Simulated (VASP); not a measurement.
# As3Ru (Pm-3m) in VASP: notebook

Runs on As3Ru. Level: PBE. Tasks: single point.

Everything below comes from runs of VASP 6.6.1. Logs are shortened: lines on timing, memory, paths and dates and some standing lists are left out, and cuts for length are marked.

**1. The cell of the first run**

It takes space group Pm-3m (No. 221, cubic). Conventional cell: a = 4.082 Å, b = 4.082 Å, c = 4.082 Å, α = 90.00°, β = 90.00°, γ = 90.00°. As (site symmetry 4/mmm) has 8 As at 2.89 Å and 4 Ru at 2.89 Å within 3.8 Å. Ru (site symmetry m-3m) has 12 As at 2.89 Å within 3.8 Å.

The cell was generated, and may not be a known phase.

**2. Single point, PBE, collinear spin, ferromagnetic start**

Contents of INCAR:

```
SYSTEM = As3Ru
PREC = Accurate ; ENCUT = 500
EDIFF = 1E-6 ; ISMEAR = 0
SIGMA = 0.1 ; LREAL = .False.
LASPH = .True. ; NELM = 200
ALGO = Normal ; ISIF = 2
LWAVE = .False. ; LCHARG = .False.
ISPIN = 2 ; MAGMOM = 0 0 0 1
LORBIT = 11 ; LMAXMIX = 4
GGA = PE ; NBANDS = 26
GGA_COMPAT = .False.
```

Contents of KPOINTS:

```
regular mesh
0
Gamma
  4 4 4
  0 0 0
```

Contents of POSCAR:

```
As3Ru
1.0
    4.0823344314      0.0000000000      0.0000000000
    0.0000000000      4.0823344314      0.0000000000
    0.0000000000      0.0000000000      4.0823344314
As Ru
3 1
Direct
    0.5000000000      0.5000000000      0.0000000000
    0.5000000000      0.0000000000      0.5000000000
    0.0000000000      0.5000000000      0.5000000000
    0.0000000000      0.0000000000      0.0000000000
```

Potentials or basis: VASP PAW PBE potentials, release 64 (As, Ru_pv).

Command:

```
> cat potpaw_PBE.64/As/POTCAR potpaw_PBE.64/Ru_pv/POTCAR > POTCAR
> mpirun -np 1 vasp_std > vasp.out
```

OUTCAR:

```text
SYSTEM = As3Ru
   PREC = Accurate
   ENCUT = 500
   EDIFF = 1E-6
   ISMEAR = 0
   LREAL = .False.
   LASPH = .True.
   NELM = 200
   ISIF = 2
   ISPIN = 2
   LORBIT = 11
   GGA = PE

 ion  position               nearest neighbor table
   1  0.500  0.500  0.000-   2 2.89   3 2.89   4 2.89   2 2.89   3 2.89   2 2.89   4 2.89   2 2.89
                             3 2.89   4 2.89   3 2.89   4 2.89
   2  0.500  0.000  0.500-   1 2.89   3 2.89   4 2.89   1 2.89   4 2.89   1 2.89   3 2.89   1 2.89
                             3 2.89   4 2.89   4 2.89   3 2.89
   3  0.000  0.500  0.500-   1 2.89   2 2.89   4 2.89   1 2.89   4 2.89   2 2.89   4 2.89   4 2.89
                             1 2.89   2 2.89   1 2.89   2 2.89
   4  0.000  0.000  0.000-   1 2.89   2 2.89   3 2.89   2 2.89   3 2.89   1 2.89   3 2.89   3 2.89
                             1 2.89   2 2.89   2 2.89   1 2.89

  LATTYP: Found a simple cubic cell.
 ALAT       =     4.0823344314

  Lattice vectors:

 A1 = (   4.0823344314,   0.0000000000,   0.0000000000)
 A2 = (   0.0000000000,   4.0823344314,   0.0000000000)
 A3 = (   0.0000000000,   0.0000000000,   4.0823344314)

Analysis of symmetry for initial positions (statically):
=====================================================================
 Subroutine PRICEL returns:
 Original cell was already a primitive cell.

 Routine SETGRP: Setting up the symmetry group for a
 simple cubic supercell.

 Subroutine GETGRP returns: Found 48 space group operations
 (whereof 48 operations were pure point group operations)
 out of a pool of 48 trial point group operations.

The static configuration has the point symmetry O_h .

Analysis of symmetry for dynamics (positions and initial velocities):
=====================================================================
 Subroutine PRICEL returns:
 Original cell was already a primitive cell.

 Routine SETGRP: Setting up the symmetry group for a
 simple cubic supercell.

 Subroutine GETGRP returns: Found 48 space group operations
 (whereof 48 operations were pure point group operations)
 out of a pool of 48 trial point group operations.

The dynamic configuration has the point symmetry O_h .

Analysis of structural, dynamic, and magnetic symmetry:
=====================================================================
 Subroutine PRICEL returns:
 Original cell was already a primitive cell.

 Routine SETGRP: Setting up the symmetry group for a
 simple cubic supercell.

 Subroutine GETGRP returns: Found 48 space group operations
 (whereof 48 operations were pure point group operations)
 out of a pool of 48 trial point group operations.

The overall configuration has the point symmetry O_h .

[... 116 lines left out ...]
   LEPSILON=     F    determine dielectric tensor
   LRPA    =     F    only Hartree local field effects (RPA)
 spin polarized calculation
 Gauss-broadening in eV      SIGMA  =   0.10
  energy-cutoff  :      500.00
  volume of cell :       68.03
 maximum number of plane-waves:      1750
 NGX is ok and might be reduce to    30

 number of electron      29.0000013 magnetization       0.0250281

 Free energy of the ion-electron system (eV)
  ---------------------------------------------------
  ext. energy  EPLUGINS =         0.00000000
  ---------------------------------------------------
  free energy    TOTEN  =       -21.49270700 eV

  energy without entropy =      -21.48213172  energy(sigma->0) =      -21.48741936

 E-fermi :   7.9262     XC(G=0): -11.6205

 val. band max:        7.9110935809   @ k =   0.5000   0.5000   0.5000
 cond. band min:       7.9359676326   @ k =   0.5000   0.5000   0.5000
 fundamental gap:      0.0248740517
 Fermi energy:         7.9261505290

 spin component 1

 k-point     1 :       0.0000    0.0000    0.0000
  band No.  band energies     occupation
      1     -33.8470      1.00000
      2     -33.8470      1.00000
      3     -33.8470      1.00000
      4      -6.9234      1.00000
      5      -0.6789      1.00000
      6      -0.6789      1.00000
[... 279 lines left out ...]
     25      20.0195      0.00000
     26      20.0196      0.00000
 Fermi energy:         7.9261505290

 spin component 2

 k-point     1 :       0.0000    0.0000    0.0000
  band No.  band energies     occupation
      1     -33.8252      1.00000
      2     -33.8252      1.00000
      3     -33.8252      1.00000
      4      -6.9245      1.00000
      5      -0.6801      1.00000
      6      -0.6801      1.00000
[... 279 lines left out ...]
     25      20.0168      0.00000
     26      20.0168      0.00000

------------------------ aborting loop because EDIFF is reached ----------------------------------------

  FORCE on cell =-STRESS in cart. coord.  units (eV):
  Direction    XX          YY          ZZ          XY          YZ          ZX
  --------------------------------------------------------------------------------------
  -------------------------------------------------------------------------------------
  Total        0.0594882      0.0594882      0.0594882     -0.0000000     -0.0000000     -0.0000000
  in kB        1.4009276      1.4009276      1.4009276     -0.0000000     -0.0000000     -0.0000000
  external PRESSURE =       1.4009276 kB  Pullay stress =       0.0000000 kB

 VOLUME and BASIS-vectors are now :
 -----------------------------------------------------------------------------
  energy-cutoff  :      500.00
  volume of cell :       68.03
      direct lattice vectors                 reciprocal lattice vectors
     4.082334431  0.000000000  0.000000000     0.244957883  0.000000000  0.000000000
     0.000000000  4.082334431  0.000000000     0.000000000  0.244957883  0.000000000
     0.000000000  0.000000000  4.082334431     0.000000000  0.000000000  0.244957883

 POSITION                                       TOTAL-FORCE (eV/Angst)
 -----------------------------------------------------------------------------------
      2.04117      2.04117      0.00000         0.000000      0.000000      0.000000
      2.04117      0.00000      2.04117         0.000000      0.000000      0.000000
      0.00000      2.04117      2.04117         0.000000      0.000000      0.000000
      0.00000      0.00000      0.00000         0.000000      0.000000      0.000000
 -----------------------------------------------------------------------------------
    total drift:                                0.000000      0.000000      0.000000

  FREE ENERGIE OF THE ION-ELECTRON SYSTEM (eV)
  ---------------------------------------------------
  free  energy   TOTEN  =       -21.4927069961 eV

  energy  without entropy=      -21.4821317162  energy(sigma->0) =      -21.48741936

 total charge

# of ion       s       p       d       tot
------------------------------------------
    1        1.348   1.235   0.069   2.652
    2        1.348   1.235   0.069   2.652
    3        1.348   1.235   0.069   2.652
    4        0.240   6.106   6.148  12.495
--------------------------------------------------
tot          4.285   9.810   6.354  20.449

 magnetization (x)

# of ion       s       p       d       tot
------------------------------------------
    1        0.000  -0.001  -0.000  -0.001
    2        0.000  -0.001  -0.000  -0.001
    3        0.000  -0.001  -0.000  -0.001
    4        0.000   0.000   0.028   0.028
--------------------------------------------------
tot          0.001  -0.003   0.028   0.026
```

Wall time 38 s (1 thread of Intel Xeon 8481C, shared host); peak memory 0.19 GiB.

What came out:

```yaml
Free_energy: -21.4927 eV
Pressure: 0.1 GPa
Net_moment: 0.03 μB per cell
Site_moments: As -0.00; Ru +0.03 μB
Valence_electrons_inside_the_program's_atomic_spheres: As 2.65; Ru 12.49
```

Caveat: the k points lie up to 0.38 Å⁻¹ apart.

**3. Single point, PBE**

This run uses another cell than the first one, of 17.12 Å³/atom.

Contents of INCAR:

```
SYSTEM = As3Ru
PREC = Accurate ; ENCUT = 500
EDIFF = 1E-6 ; ISMEAR = 0
SIGMA = 0.1 ; LREAL = .FALSE.
LASPH = .TRUE. ; NELM = 120
ALGO = Normal ; ISIF = 2
LWAVE = .FALSE. ; LCHARG = .TRUE.
GGA = PE ; LELF = .TRUE.
LVHAR = .TRUE. ; NBANDS = 22
GGA_COMPAT = .FALSE.
```

Contents of KPOINTS:

```
regular mesh
0
G
  12 12 12
  0 0 0
```

Contents of POSCAR:

```
As3Ru
1.0
    4.0908766988      0.0000000000      0.0000000000
    0.0000000000      4.0908766988      0.0000000000
    0.0000000000      0.0000000000      4.0908766988
As Ru
3 1
Direct
    0.5000000000      0.5000000000      0.0000000000
    0.5000000000      0.0000000000      0.5000000000
    0.0000000000      0.5000000000      0.5000000000
    0.0000000000      0.0000000000      0.0000000000
```

Potentials or basis: VASP PAW PBE potentials, release 64 (As, Ru_pv).

Command:

```
> cat potpaw_PBE.64/As/POTCAR potpaw_PBE.64/Ru_pv/POTCAR > POTCAR
> mpirun -np 1 vasp_std > vasp.out
```

OUTCAR:

```text
SYSTEM = As3Ru
   PREC = Accurate
   ENCUT = 500
   EDIFF = 1E-6
   ISMEAR = 0
   LREAL = .FALSE.
   LASPH = .TRUE.
   NELM = 120
   ISIF = 2
   GGA = PE

 ion  position               nearest neighbor table
   1  0.500  0.500  0.000-   2 2.89   3 2.89   4 2.89   2 2.89   3 2.89   2 2.89   4 2.89   2 2.89
                             3 2.89   4 2.89   3 2.89   4 2.89
   2  0.500  0.000  0.500-   1 2.89   3 2.89   4 2.89   1 2.89   4 2.89   1 2.89   3 2.89   1 2.89
                             3 2.89   4 2.89   4 2.89   3 2.89
   3  0.000  0.500  0.500-   1 2.89   2 2.89   4 2.89   1 2.89   4 2.89   2 2.89   4 2.89   4 2.89
                             1 2.89   2 2.89   1 2.89   2 2.89
   4  0.000  0.000  0.000-   1 2.89   2 2.89   3 2.89   2 2.89   3 2.89   1 2.89   3 2.89   3 2.89
                             1 2.89   2 2.89   2 2.89   1 2.89

  LATTYP: Found a simple cubic cell.
 ALAT       =     4.0908766988

  Lattice vectors:

 A1 = (   4.0908766988,   0.0000000000,   0.0000000000)
 A2 = (   0.0000000000,   4.0908766988,   0.0000000000)
 A3 = (   0.0000000000,   0.0000000000,   4.0908766988)

Analysis of symmetry for initial positions (statically):
=====================================================================
 Subroutine PRICEL returns:
 Original cell was already a primitive cell.

 Routine SETGRP: Setting up the symmetry group for a
 simple cubic supercell.

 Subroutine GETGRP returns: Found 48 space group operations
 (whereof 48 operations were pure point group operations)
 out of a pool of 48 trial point group operations.

The static configuration has the point symmetry O_h .

Analysis of symmetry for dynamics (positions and initial velocities):
=====================================================================
 Subroutine PRICEL returns:
 Original cell was already a primitive cell.

 Routine SETGRP: Setting up the symmetry group for a
 simple cubic supercell.

 Subroutine GETGRP returns: Found 48 space group operations
 (whereof 48 operations were pure point group operations)
 out of a pool of 48 trial point group operations.

The dynamic configuration has the point symmetry O_h .

 Subroutine INISYM returns: Found 48 space group operations
 (whereof 48 operations are pure point group operations),
 and found     1 'primitive' translations

----------------------------------------------------------------------------------------

                                     Primitive cell

  volume of cell :      68.4619

  direct lattice vectors                    reciprocal lattice vectors
     4.090876699  0.000000000  0.000000000     0.244446380  0.000000000  0.000000000
     0.000000000  4.090876699  0.000000000     0.000000000  0.244446380  0.000000000
     0.000000000  0.000000000  4.090876699     0.000000000  0.000000000  0.244446380

  length of vectors
     4.090876699  4.090876699  4.090876699     0.244446380  0.244446380  0.244446380

  position of ions in fractional coordinates (direct lattice)
     0.500000000  0.500000000  0.000000000
     0.500000000  0.000000000  0.500000000
     0.000000000  0.500000000  0.500000000
     0.000000000  0.000000000  0.000000000

  ion indices of the primitive-cell ions
   primitive index   ion index
                 1           1
                 2           2
                 3           3
[... 29 lines left out ...]
            Coordinates               Weight
  0.000000  0.000000  0.000000      1.000000
  0.083333  0.000000  0.000000      6.000000
  0.166667  0.000000  0.000000      6.000000
  0.250000  0.000000  0.000000      6.000000
  0.333333  0.000000  0.000000      6.000000
  0.416667  0.000000  0.000000      6.000000
[... 16 lines left out ...]
  0.333333  0.333333  0.000000     12.000000
  0.416667  0.333333  0.000000     24.000000
 [... further k-points ...]
   k-points           NKPTS =     84   k-points in BZ     NKDIM =     84   number of bands    NBANDS=     22
   number of dos      NEDOS =    301   number of ions     NIONS =      4
   total plane-waves  NPLWV =  27000
   dimension x,y,z NGX =    30 NGY =   30 NGZ =   30
   dimension x,y,z NGXF=    60 NGYF=   60 NGZF=   60
   ions per type =               3   1
   NGX,Y,Z   is equivalent  to a cutoff of  12.19, 12.19, 12.19 a.u.
   NGXF,Y,Z  is equivalent  to a cutoff of  24.38, 24.38, 24.38 a.u.
 SYSTEM =  As3Ru
   PREC   = accura    normal or accurate (medium, high low for compatibility)
   ISTART =      0    job   : 0-new  1-cont  2-samecut
   ICHARG =      2    charge: 1-file 2-atom 10-const
   ISPIN  =      1    spin polarized calculation?
   LNONCOLLINEAR =      F non collinear calculations
   LSORBIT =      F    spin-orbit coupling
   LASPH  =      T    aspherical Exc in radial PAW
   ENCUT  =  500.0 eV  36.75 Ry    6.06 a.u.   7.46  7.46  7.46*2*pi/ulx,y,z
   NELM   =    120;   NELMIN=  2; NELMDL= -5     # of ELM steps
   EDIFF  = 0.1E-05   stopping-criterion for ELM
   LREAL  =      F    real-space projection
   EDIFFG = 0.1E-04   stopping-criterion for IOM
   NSW    =      0    number of steps for IOM
   IBRION =     -1    ionic relax: 0-MD 1-quasi-New 2-CG
   NFREE  =      0    steps in history (QN), initial steepest desc. (CG)
   ISIF   =      2    stress and relaxation
   ISYM   =      2    0-nonsym 1-usesym 2-fastsym
   POTIM  = 0.5000    time-step for ionic-motion
   TEBEG  =    0.0;   TEEND  =   0.0 temperature during run
   PSTRESS=    0.0 pullay stress
   NELECT =      29.0000    total number of electrons
   NUPDOWN=      -1.0000    fix difference up-down
   EMIN   =  10.00;   EMAX   =-10.00  energy-range for DOS
   EFERMI =   0.00;   METHOD = LEGACY
   ISMEAR =     0;   SIGMA  =   0.10  broadening in eV -4-tet -1-fermi 0-gaus
   EFERMI_NEDOS =   21; number of points for ismear=-14 and -15
   IALGO  =     38    algorithm
   IMIX   =      4    mixing-type and parameters
     AMIX     =   0.40;   BMIX     =  1.00
     AMIX_MAG =   1.60;   BMIX_MAG =  1.00
  volume/ion in A,a.u.               =      17.12       115.50
  Fermi-wavevector in a.u.,A,eV,Ry     =   1.229488  2.323396 20.567135  1.511642
  Thomas-Fermi vector in A             =   2.364374
   LORBIT       =      0    0 simple, 1 ext, 2 COOP (PROOUT), +10 PAW based schemes
   GGA     = PE    functional components
   LHFCALC =     F    Hartree Fock is set to
   AEXX    =    0.0000 exact exchange contribution
   IVDW    =     0    specifies the selected vdW correction
   LEPSILON=     F    determine dielectric tensor
   LRPA    =     F    only Hartree local field effects (RPA)
 non-spin polarized calculation
 Gauss-broadening in eV      SIGMA  =   0.10
  energy-cutoff  :      500.00
  volume of cell :       68.46
 maximum number of plane-waves:      1765
 NGX is ok and might be reduce to    30

 number of electron      29.0000010 magnetization

 Free energy of the ion-electron system (eV)
  ---------------------------------------------------
  ext. energy  EPLUGINS =         0.00000000
  ---------------------------------------------------
  free energy    TOTEN  =       -21.24947033 eV

  energy without entropy =      -21.23508689  energy(sigma->0) =      -21.24227861

 E-fermi :   8.1172     XC(G=0): -11.5886

 val. band max:        8.0905127096   @ k =   0.4167   0.4167   0.2500
 cond. band min:       8.1266613137   @ k =   0.3333   0.1667   0.0833
 fundamental gap:      0.0361486041
 Fermi energy:         8.1172360346

 k-point     1 :       0.0000    0.0000    0.0000
  band No.  band energies     occupation
      1     -33.8460      2.00000
      2     -33.8460      2.00000
      3     -33.8460      2.00000
      4      -6.9591      2.00000
      5      -0.7603      2.00000
      6      -0.7603      2.00000
[... 589 lines left out ...]
     21      14.5884      0.00000
     22      14.6195      0.00000

 [... further k-points ...]

------------------------ aborting loop because EDIFF is reached ----------------------------------------

  FORCE on cell =-STRESS in cart. coord.  units (eV):
  Direction    XX          YY          ZZ          XY          YZ          ZX
  --------------------------------------------------------------------------------------
  -------------------------------------------------------------------------------------
  Total        0.0561378      0.0561378      0.0561378      0.0000000      0.0000000      0.0000000
  in kB        1.3137630      1.3137630      1.3137630      0.0000000      0.0000000      0.0000000
  external PRESSURE =       1.3137630 kB  Pullay stress =       0.0000000 kB

 VOLUME and BASIS-vectors are now :
 -----------------------------------------------------------------------------
  energy-cutoff  :      500.00
  volume of cell :       68.46
      direct lattice vectors                 reciprocal lattice vectors
     4.090876699  0.000000000  0.000000000     0.244446380  0.000000000  0.000000000
     0.000000000  4.090876699  0.000000000     0.000000000  0.244446380  0.000000000
     0.000000000  0.000000000  4.090876699     0.000000000  0.000000000  0.244446380

 POSITION                                       TOTAL-FORCE (eV/Angst)
 -----------------------------------------------------------------------------------
      2.04544      2.04544      0.00000         0.000000      0.000000      0.000000
      2.04544      0.00000      2.04544         0.000000      0.000000      0.000000
      0.00000      2.04544      2.04544         0.000000      0.000000      0.000000
      0.00000      0.00000      0.00000         0.000000      0.000000      0.000000
 -----------------------------------------------------------------------------------
    total drift:                                0.000000      0.000000      0.000000

  FREE ENERGIE OF THE ION-ELECTRON SYSTEM (eV)
  ---------------------------------------------------
  free  energy   TOTEN  =       -21.2494703342 eV

  energy  without entropy=      -21.2350868864  energy(sigma->0) =      -21.24227861
```

stdout:

```text
POSCAR found type information on POSCAR AsRu
 POSCAR found :  2 types and       4 ions
 scaLAPACK will be used
 LDA part: xc-table for (Slater+PW92), standard interpolation
 POSCAR, INCAR and KPOINTS ok, starting setup
 FFT: planning ... GRIDC
 FFT: planning ... GRID_SOFT
 FFT: planning ... GRID
 WAVECAR not read
 entering main loop
```

Wall time 82 s (1 thread of Intel Xeon 8481C, shared host); peak memory 0.24 GiB.

Results:

```
Free energy            : -21.2495 eV
Pressure               : 0.1 GPa
Band gap on the k mesh : zero (an odd number of electrons rules out a gap without spin polarisation)
```

Levels at points of the mesh, in eV from the Fermi level:
```tsv
k point	band 11	band 12	band 13	band 14	band 15	band 16	band 17	band 18	band 19	band 20
(0.00, 0.00, 0.00)	-1.42	-1.42	-0.92	-0.92	0.47	0.75	0.75	0.75	3.67	3.67
(0.50, 0.00, 0.00)	-1.93	-1.93	-1.31	-0.92	-0.49	0.13	0.13	2.87	4.06	4.06
(0.50, 0.50, 0.00)	-1.89	-1.10	-1.10	-0.96	-0.78	-0.28	2.42	2.42	4.31	5.01
(0.50, 0.50, 0.50)	-0.71	-0.71	-0.23	-0.23	-0.23	-0.16	4.70	4.70	4.80	4.80
```

Caveat: an odd number of electrons without spin polarisation forces a metal; a magnetic or distorted state may lie lower.

The gap in the log of VASP goes by the Fermi energy; the results here count the filled bands.